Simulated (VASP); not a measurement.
# Pd (Fm-3m) in VASP: single point with LDA

Aim: the single point of Pd with LDA.

Program: VASP 6.6.1. These are calculated values, not measurements. Logs are shortened: lines on timing, memory, paths and dates and some standing lists are left out, and cuts for length are marked.

### Step 1. The cell of the first run

It takes space group Fm-3m (No. 225, cubic). Conventional cell: a = 3.839 Å, b = 3.839 Å, c = 3.839 Å, α = 90.00°, β = 90.00°, γ = 90.00°. Pd (site symmetry m-3m) has 12 Pd at 2.71 Å within 3.6 Å.

### Step 2. Single point, LDA

INCAR reads:

```
SYSTEM = Pd
ALGO = Normal ; EDIFF = 1E-6
ENCUT = 520 ; ISIF = 2
ISMEAR = 0 ; LASPH = .TRUE.
LCHARG = .TRUE. ; LELF = .TRUE.
LREAL = .FALSE. ; LVHAR = .TRUE.
LWAVE = .FALSE. ; NBANDS = 11
NELM = 80 ; PREC = Accurate
SIGMA = 0.1
```

KPOINTS reads:

```
k-points
0
G
  18 18 18
  0 0 0
```

POSCAR reads:

```
Pd
1.0
    0.0000000000      1.9194749052      1.9194749052
    1.9194749052      0.0000000000      1.9194749052
    1.9194749052      1.9194749052      0.0000000000
Pd
1
Direct
    0.0000000000      0.0000000000      0.0000000000
```

Potentials or basis: VASP PAW LDA potentials, release 64 (Pd).

Started as:

```
> cat potpaw_LDA.64/Pd/POTCAR > POTCAR
> mpirun -np 1 vasp_std > vasp.out
```

OUTCAR:

```text
SYSTEM = Pd
   EDIFF = 1E-6
   ENCUT = 520
   ISIF = 2
   ISMEAR = 0
   LASPH = .TRUE.
   LREAL = .FALSE.
   NELM = 80
   PREC = Accurate

 ion  position               nearest neighbor table
   1  0.000  0.000  0.000-

  LATTYP: Found a face centered cubic cell.
 ALAT       =     3.8389498104

  Lattice vectors:

 A1 = (   0.0000000000,   1.9194749052,   1.9194749052)
 A2 = (   1.9194749052,   0.0000000000,   1.9194749052)
 A3 = (   1.9194749052,   1.9194749052,   0.0000000000)

Analysis of symmetry for initial positions (statically):
=====================================================================
 Subroutine PRICEL returns:
 Original cell was already a primitive cell.

 Routine SETGRP: Setting up the symmetry group for a
 face centered cubic supercell.

 Subroutine GETGRP returns: Found 48 space group operations
 (whereof 48 operations were pure point group operations)
 out of a pool of 48 trial point group operations.

The static configuration has the point symmetry O_h .

Analysis of symmetry for dynamics (positions and initial velocities):
=====================================================================
 Subroutine PRICEL returns:
 Original cell was already a primitive cell.

 Routine SETGRP: Setting up the symmetry group for a
 face centered cubic supercell.

 Subroutine GETGRP returns: Found 48 space group operations
 (whereof 48 operations were pure point group operations)
 out of a pool of 48 trial point group operations.

The dynamic configuration has the point symmetry O_h .

 Subroutine INISYM returns: Found 48 space group operations
 (whereof 48 operations are pure point group operations),
 and found     1 'primitive' translations

----------------------------------------------------------------------------------------

                                     Primitive cell

  volume of cell :      14.1442

  direct lattice vectors                    reciprocal lattice vectors
     0.000000000  1.919474905  1.919474905    -0.260487907  0.260487907  0.260487907
     1.919474905  0.000000000  1.919474905     0.260487907 -0.260487907  0.260487907
     1.919474905  1.919474905  0.000000000     0.260487907  0.260487907 -0.260487907

  length of vectors
     2.714547444  2.714547444  2.714547444     0.451178289  0.451178289  0.451178289

[... 81 lines left out ...]
   NSW    =      0    number of steps for IOM
   IBRION =     -1    ionic relax: 0-MD 1-quasi-New 2-CG
   NFREE  =      0    steps in history (QN), initial steepest desc. (CG)
   ISIF   =      2    stress and relaxation
   ISYM   =      2    0-nonsym 1-usesym 2-fastsym
   POTIM  = 0.5000    time-step for ionic-motion
   TEBEG  =    0.0;   TEEND  =   0.0 temperature during run
   PSTRESS=    0.0 pullay stress
   NELECT =      10.0000    total number of electrons
   NUPDOWN=      -1.0000    fix difference up-down
   EMIN   =  10.00;   EMAX   =-10.00  energy-range for DOS
   EFERMI =   0.00;   METHOD = LEGACY
   ISMEAR =     0;   SIGMA  =   0.10  broadening in eV -4-tet -1-fermi 0-gaus
   EFERMI_NEDOS =   21; number of points for ismear=-14 and -15
   IALGO  =     38    algorithm
   IMIX   =      4    mixing-type and parameters
     AMIX     =   0.40;   BMIX     =  1.00
     AMIX_MAG =   1.60;   BMIX_MAG =  1.00
  volume/ion in A,a.u.               =      14.14        95.45
  Fermi-wavevector in a.u.,A,eV,Ry     =   1.458419  2.756013 28.939412  2.126987
  Thomas-Fermi vector in A             =   2.575106
   LORBIT       =      0    0 simple, 1 ext, 2 COOP (PROOUT), +10 PAW based schemes
   GGA     = CA    functional components
   LHFCALC =     F    Hartree Fock is set to
   AEXX    =    0.0000 exact exchange contribution
   IVDW    =     0    specifies the selected vdW correction
   LEPSILON=     F    determine dielectric tensor
   LRPA    =     F    only Hartree local field effects (RPA)
 non-spin polarized calculation
 Gauss-broadening in eV      SIGMA  =   0.10
  energy-cutoff  :      520.00
  volume of cell :       14.14
 maximum number of plane-waves:       392
   NGX =  9   NGY =  9   NGZ =  9

 number of electron      10.0000005 magnetization

 Free energy of the ion-electron system (eV)
  ---------------------------------------------------
  ext. energy  EPLUGINS =         0.00000000
  ---------------------------------------------------
  free energy    TOTEN  =        -6.50355120 eV

  energy without entropy =       -6.49251593  energy(sigma->0) =       -6.49803356

 E-fermi :  10.3341     XC(G=0): -13.7749

 val. band max:       10.3322467509   @ k =  -0.4444   0.3889   0.1111
 cond. band min:      10.3378249609   @ k =   0.5000   0.1111   0.0000
 fundamental gap:      0.0055782100
 Fermi energy:        10.3340949371

 k-point     1 :       0.0000    0.0000    0.0000
  band No.  band energies     occupation
      1       2.7601      2.00000
      2       7.2591      2.00000
      3       7.2591      2.00000
      4       7.2591      2.00000
      5       9.0221      2.00000
      6       9.0221      2.00000
      7      27.4659      0.00000
      8      32.4286      0.00000
      9      32.4286      0.00000
     10      32.4286      0.00000
     11      35.9490      0.00000
[... 309 lines left out ...]
 k-point    24 :      -0.2222    0.0556    0.0000
  band No.  band energies     occupation
      1       4.5235      2.00000
      2       7.0132      2.00000
      3       7.6113      2.00000
      4       7.6485      2.00000
      5       8.8812      2.00000
      6       9.4502      2.00000
      7      25.5461      0.00000
      8      28.6723      0.00000
      9      32.9215      0.00000
     10      35.1866      0.00000
     11      35.6885      0.00000

 [... further k-points ...]

------------------------ aborting loop because EDIFF is reached ----------------------------------------

  FORCE on cell =-STRESS in cart. coord.  units (eV):
  Direction    XX          YY          ZZ          XY          YZ          ZX
  --------------------------------------------------------------------------------------
  -------------------------------------------------------------------------------------
  Total        0.0251631      0.0251631      0.0251631      0.0000000      0.0000000     -0.0000000
  in kB        2.8503491      2.8503491      2.8503491      0.0000000      0.0000000     -0.0000000
  external PRESSURE =       2.8503491 kB  Pullay stress =       0.0000000 kB

 VOLUME and BASIS-vectors are now :
 -----------------------------------------------------------------------------
  energy-cutoff  :      520.00
  volume of cell :       14.14
      direct lattice vectors                 reciprocal lattice vectors
     0.000000000  1.919474905  1.919474905    -0.260487907  0.260487907  0.260487907
     1.919474905  0.000000000  1.919474905     0.260487907 -0.260487907  0.260487907
     1.919474905  1.919474905  0.000000000     0.260487907  0.260487907 -0.260487907

 POSITION                                       TOTAL-FORCE (eV/Angst)
 -----------------------------------------------------------------------------------
      0.00000      0.00000      0.00000         0.000000      0.000000      0.000000
 -----------------------------------------------------------------------------------
    total drift:                                0.000000     -0.000000     -0.000000

  FREE ENERGIE OF THE ION-ELECTRON SYSTEM (eV)
  ---------------------------------------------------
  free  energy   TOTEN  =        -6.5035511998 eV

  energy  without entropy=       -6.4925159271  energy(sigma->0) =       -6.49803356
```

stdout:

```text
POSCAR found type information on POSCAR Pd
 POSCAR found :  1 types and       1 ions
 scaLAPACK will be used
 LDA part: xc-table for (Slater(with rela. corr.)+CA(PZ))
 , standard interpolation
 POSCAR, INCAR and KPOINTS ok, starting setup
 FFT: planning ... GRIDC
 FFT: planning ... GRID_SOFT
 FFT: planning ... GRID
 WAVECAR not read
 entering main loop
```

Wall time 19 s (1 thread of Intel Xeon Platinum 8488C (Sapphire Rapids), shared host); peak memory 0.14 GiB.

What came out:

* Free energy: -6.5036 eV
* Pressure: 0.3 GPa
* Band gap on the k mesh: zero (bands 5 and 6 overlap by 1.71 eV)
